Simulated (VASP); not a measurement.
# GaSb in VASP: notebook, part 2 of 2

VASP 6.6.1.

**3. Single point, PBE+D3(BJ)**

Input file INCAR:

```
SYSTEM = GaSb
  PREC = Accurate
  ENCUT = 400
  EDIFF = 1E-6
  ISMEAR = 0
  SIGMA = 0.05
  LREAL = .FALSE.
  LASPH = .TRUE.
  NELM = 120
  ALGO = Normal
  ISIF = 2
  LWAVE = .FALSE.
  LCHARG = .FALSE.
  LDIPOL = .TRUE.
  IDIPOL = 3
  DIPOL = 0.5 0.5 0.381
  GGA = PE
  IVDW = 12
  NBANDS = 26
  GGA_COMPAT = .FALSE.
  NELMDL = -8
```

Input file KPOINTS:

```
regular mesh
0
G
  6 6 1
  0 0 0
```

Input file POSCAR:

```
GaSb
1.0
    4.3491655765      0.0000000000      0.0000000000
   -2.1745827882      3.7664878745      0.0000000000
    0.0000000000      0.0000000000     18.9102903910
Ga Sb
2 2
Direct
    0.3333333333      0.6666666667      0.2752546411
    0.0000000000      1.0000000000      0.5240686518
    0.6666666667      0.3333333333      0.2379656741
    0.3333333333      0.6666666667      0.4867796848
```

Potentials or basis: VASP PAW PBE potentials, release 64 (Ga_d, Sb).

Run with:

```
> cat potpaw_PBE.64/Ga_d/POTCAR potpaw_PBE.64/Sb/POTCAR > POTCAR
> mpirun -np 1 vasp_std > vasp.out
```

OUTCAR:

```text
SYSTEM = GaSb
   PREC = Accurate
   ENCUT = 400
   EDIFF = 1E-6
   ISMEAR = 0
   LREAL = .FALSE.
   LASPH = .TRUE.
   NELM = 120
   ISIF = 2
   GGA = PE
   IVDW = 12
   NELMDL = -8
 IVDW          = 12

 ion  position               nearest neighbor table
   1  0.333  0.667  0.275-   3 2.61   3 2.61   3 2.61
   2  0.000  0.000  0.524-   4 2.61   4 2.61   4 2.61
   3  0.667  0.333  0.238-   1 2.61   1 2.61   1 2.61
   4  0.333  0.667  0.487-   2 2.61   2 2.61   2 2.61

  LATTYP: Found a hexagonal cell.
 ALAT       =     4.3491655765
 C/A-ratio  =     4.3480272384

  Lattice vectors:

 A1 = (   4.3491655765,   0.0000000000,   0.0000000000)
 A2 = (  -2.1745827882,   3.7664878745,   0.0000000000)
 A3 = (   0.0000000000,   0.0000000000,  18.9102903910)

Analysis of symmetry for initial positions (statically):
=====================================================================
 Subroutine PRICEL returns:
 Original cell was already a primitive cell.

 Routine SETGRP: Setting up the symmetry group for a
 hexagonal supercell.

 Subroutine GETGRP returns: Found  6 space group operations
 (whereof  6 operations were pure point group operations)
 out of a pool of 24 trial point group operations.

The static configuration has the point symmetry C_3v.

Analysis of symmetry for dynamics (positions and initial velocities):
=====================================================================
 Subroutine PRICEL returns:
 Original cell was already a primitive cell.

 Routine SETGRP: Setting up the symmetry group for a
 hexagonal supercell.

 Subroutine GETGRP returns: Found  6 space group operations
 (whereof  6 operations were pure point group operations)
 out of a pool of 24 trial point group operations.

The dynamic configuration has the point symmetry C_3v.

 Subroutine INISYM returns: Found  6 space group operations
 (whereof  6 operations are pure point group operations),
 and found     1 'primitive' translations

----------------------------------------------------------------------------------------

                                     Primitive cell

  volume of cell :     309.7710

  direct lattice vectors                    reciprocal lattice vectors
     4.349165576  0.000000000  0.000000000     0.229929163  0.132749664  0.000000000
    -2.174582788  3.766487875  0.000000000     0.000000000  0.265499328  0.000000000
     0.000000000  0.000000000 18.910290391     0.000000000  0.000000000  0.052881261

  length of vectors
     4.349165576  4.349165576 18.910290391     0.265499328  0.265499328  0.052881261

  position of ions in fractional coordinates (direct lattice)
     0.333333333  0.666666667  0.275254641
     0.000000000  0.000000000  0.524068652
     0.666666667  0.333333333  0.237965674
     0.333333333  0.666666667  0.486779685

  ion indices of the primitive-cell ions
   primitive index   ion index
                 1           1
                 2           2
                 3           3
                 4           4

----------------------------------------------------------------------------------------

 KPOINTS: regular mesh

Automatic generation of k-mesh.
 Grid dimensions read from file:
 generate k-points for:    6    6    1

 Generating k-lattice:

  Cartesian coordinates                     Fractional coordinates (reciprocal lattice)
     0.038321527  0.022124944  0.000000000     0.166666667  0.000000000  0.000000000
     0.000000000  0.044249888  0.000000000     0.000000000  0.166666667  0.000000000
     0.000000000  0.000000000  0.052881261     0.000000000  0.000000000  1.000000000

  Length of vectors
     0.044249888  0.044249888  0.052881261

  Shift w.r.t. Gamma in fractional coordinates (k-lattice)
     0.000000000  0.000000000  0.000000000

 Subroutine IBZKPT returns following result:
 ===========================================

 Found      7 irreducible k-points:

 Following reciprocal coordinates:
            Coordinates               Weight
  0.000000  0.000000  0.000000      1.000000
  0.166667 -0.000000  0.000000      6.000000
  0.333333  0.000000  0.000000      6.000000
  0.500000 -0.000000  0.000000      3.000000
  0.166667  0.166667  0.000000      6.000000
  0.333333  0.166667  0.000000     12.000000
  0.333333  0.333333  0.000000      2.000000
   k-points           NKPTS =      7   k-points in BZ     NKDIM =      7   number of bands    NBANDS=     26
   number of dos      NEDOS =    301   number of ions     NIONS =      4
   total plane-waves  NPLWV =  98784
   dimension x,y,z NGX =    28 NGY =   28 NGZ =  126
   dimension x,y,z NGXF=    56 NGYF=   56 NGZF=  252
   ions per type =               2   2
   NGX,Y,Z   is equivalent  to a cutoff of  10.70, 10.70, 11.08 a.u.
   NGXF,Y,Z  is equivalent  to a cutoff of  21.41, 21.41, 22.15 a.u.
 SYSTEM =  GaSb
   PREC   = accura    normal or accurate (medium, high low for compatibility)
   ISTART =      0    job   : 0-new  1-cont  2-samecut
   ICHARG =      2    charge: 1-file 2-atom 10-const
   ISPIN  =      1    spin polarized calculation?
   LNONCOLLINEAR =      F non collinear calculations
   LSORBIT =      F    spin-orbit coupling
   LASPH  =      T    aspherical Exc in radial PAW
   ENCUT  =  400.0 eV  29.40 Ry    5.42 a.u.   7.09  7.09 30.84*2*pi/ulx,y,z
   NELM   =    120;   NELMIN=  2; NELMDL= -8     # of ELM steps
   EDIFF  = 0.1E-05   stopping-criterion for ELM
   LREAL  =      F    real-space projection
[... 7 lines left out ...]
   TEBEG  =    0.0;   TEEND  =   0.0 temperature during run
   PSTRESS=    0.0 pullay stress
   NELECT =      36.0000    total number of electrons
   NUPDOWN=      -1.0000    fix difference up-down
   EMIN   =  10.00;   EMAX   =-10.00  energy-range for DOS
   EFERMI =   0.00;   METHOD = LEGACY
   ISMEAR =     0;   SIGMA  =   0.05  broadening in eV -4-tet -1-fermi 0-gaus
   EFERMI_NEDOS =   21; number of points for ismear=-14 and -15
   IALGO  =     38    algorithm
   IMIX   =      4    mixing-type and parameters
     AMIX     =   0.40;   BMIX     =  1.00
     AMIX_MAG =   1.60;   BMIX_MAG =  1.00
  volume/ion in A,a.u.               =      77.44       522.61
  Fermi-wavevector in a.u.,A,eV,Ry     =   0.798906  1.509713  8.683919  0.638250
  Thomas-Fermi vector in A             =   1.905907
   LORBIT       =      0    0 simple, 1 ext, 2 COOP (PROOUT), +10 PAW based schemes
   GGA     = PE    functional components
   LHFCALC =     F    Hartree Fock is set to
   AEXX    =    0.0000 exact exchange contribution
   IVDW    =    12    specifies the selected vdW correction
   LEPSILON=     F    determine dielectric tensor
   LRPA    =     F    only Hartree local field effects (RPA)
 non-spin polarized calculation
 Gauss-broadening in eV      SIGMA  =   0.05
  energy-cutoff  :      400.00
  volume of cell :      309.77
 maximum number of plane-waves:      5661
   NGX = 15   NGY = 15   NGZ = 61

 number of electron      35.9999999 magnetization

 dipolmoment           0.000000      0.000000     -0.110670 electrons x Angstroem

 Free energy of the ion-electron system (eV)
  ---------------------------------------------------
  ext. energy  EPLUGINS =         0.00000000
  ---------------------------------------------------
  free energy    TOTEN  =       -13.24782241 eV

  energy without entropy =      -13.24781027  energy(sigma->0) =      -13.24781634

 E-fermi :  -1.0390     XC(G=0):  -4.2614

 val. band max:       -1.1565227016   @ k =   0.0000   0.0000   0.0000
 cond. band min:      -0.9284114016   @ k =   0.0000   0.0000   0.0000
 fundamental gap:      0.2281112999
 Fermi energy:        -1.0389542703

 k-point     1 :       0.0000    0.0000    0.0000
  band No.  band energies     occupation
      1     -16.4452      2.00000
      2     -16.3906      2.00000
      3     -16.3906      2.00000
      4     -16.3273      2.00000
      5     -16.3273      2.00000
      6     -15.7305      2.00000
[... 18 lines left out ...]
     25       3.0478      0.00000
     26       3.0478      0.00000
[... 151 lines left out ...]
      4     -16.3369      2.00000
      5     -16.3104      2.00000
      6     -15.7032      2.00000
[... 18 lines left out ...]
     25       4.7533      0.00000
     26       5.0092      0.00000

------------------------ aborting loop because EDIFF is reached ----------------------------------------

 vacuum level on the upper side and lower side of the slab       (xc-potential included)        -0.598         0.579

 Edisp (eV)   -0.73969

 E8    (eV) :    -0.3545

  FORCE on cell =-STRESS in cart. coord.  units (eV):
  Direction    XX          YY          ZZ          XY          YZ          ZX
  --------------------------------------------------------------------------------------
  -------------------------------------------------------------------------------------
  Total      -0.05946    -0.05946    -1.15525    -0.00000    -0.00000    -0.00000
  in kB      -0.30755    -0.30755    -5.97511    -0.00000    -0.00000    -0.00000
  external pressure =       -2.20 kB  Pullay stress =        0.00 kB

 VOLUME and BASIS-vectors are now :
 -----------------------------------------------------------------------------
  energy-cutoff  :      400.00
  volume of cell :      309.77
      direct lattice vectors                 reciprocal lattice vectors
     4.349165576  0.000000000  0.000000000     0.229929163  0.132749664  0.000000000
    -2.174582788  3.766487875  0.000000000     0.000000000  0.265499328  0.000000000
     0.000000000  0.000000000 18.910290391     0.000000000  0.000000000  0.052881261

 POSITION                                       TOTAL-FORCE (eV/Angst)
 -----------------------------------------------------------------------------------
     -0.00000      2.51099      5.20515        -0.000000     -0.000000      0.236584
      0.00000      0.00000      9.91029        -0.000000      0.000000     -0.004492
      2.17458      1.25550      4.50000         0.000000      0.000000      0.017011
     -0.00000      2.51099      9.20515         0.000000     -0.000000     -0.249102
 -----------------------------------------------------------------------------------
    total drift:                               -0.000002     -0.000000      0.000248

  FREE ENERGIE OF THE ION-ELECTRON SYSTEM (eV)
  ---------------------------------------------------
  free  energy   TOTEN  =       -13.9875152637 eV

  energy  without entropy=      -13.9875031253  energy(sigma->0) =      -13.98750919

 vacuum level on the upper side and lower side of the slab         2.748         3.957
```

Run time: 68 s. Hardware: 1 thread of Intel Xeon (Emerald Rapids), shared host; peak memory 0.3 GiB.

Results:

* Free energy: -13.9875 eV
* Largest force: 0.249 eV/Å
* Band gap on the k mesh: 0.23 eV
* Dispersion energy per atom: -0.185 eV

Forces on the atoms (eV/Å):
```
Ga   0.000  0.000  0.237
Ga   0.000  0.000 -0.004
Sb   0.000  0.000  0.017
Sb   0.000  0.000 -0.249
```

Caveat: semilocal functionals underestimate gaps, and a narrow one can read as zero; spin-orbit coupling is left out, which moves the levels of the heavy elements.

**4. Single point, PBE+D3(BJ)**

Input file INCAR:

```
PREC = Accurate
ENCUT = 400
EDIFF = 1E-6
ISMEAR = 0
SIGMA = 0.05
LREAL = F
LASPH = T
NELM = 120
ALGO = Normal
ISIF = 2
LWAVE = F
LCHARG = F
LDIPOL = T
IDIPOL = 3
DIPOL = 0.5 0.5 0.381
GGA = PE
IVDW = 12
NBANDS = 26
GGA_COMPAT = F
NELMDL = -8
```

Input file KPOINTS:

```
Automatic mesh
0
Gamma
  6 6 1
```

POSCAR is that of step 3.

Run with:

```
> cat potpaw_PBE.64/Ga_d/POTCAR potpaw_PBE.64/Sb/POTCAR > POTCAR
> mpirun -np 1 vasp_std > vasp.out
```

Run time: 67 s. Hardware: 1 thread of Intel Xeon 8481C, shared host; peak memory 0.3 GiB.

Results (log left out):

| Property | Result |
| --- | --- |
| Free energy | -13.9875 eV |
| Largest force | 0.249 eV/Å |
| Band gap on the k mesh | 0.23 eV |
| Dispersion energy per atom | -0.185 eV |

Forces on the atoms (eV/Å):
```
Ga   0.000  0.000  0.237
Ga   0.000  0.000 -0.004
Sb   0.000  0.000  0.017
Sb   0.000  0.000 -0.249
```

Levels at points of the mesh, in eV from the valence-band top:
| k point | band 14 | band 15 | band 16 | band 17 | band 18 | band 19 | band 20 | band 21 | band 22 | band 23 |
| --- | --- | --- | --- | --- | --- | --- | --- | --- | --- | --- |
| (0.00, 0.00, 0.00) | -2.36 | -0.72 | -0.72 | 0.00 | 0.00 | 0.23 | 0.92 | 2.12 | 3.50 | 3.50 |
| (0.50, 0.00, 0.00) | -5.74 | -2.06 | -1.43 | -1.34 | -0.61 | 0.62 | 1.36 | 1.58 | 2.35 | 5.08 |

Caveat: semilocal functionals underestimate gaps, and a narrow one can read as zero; spin-orbit coupling is left out, which moves the levels of the heavy elements.
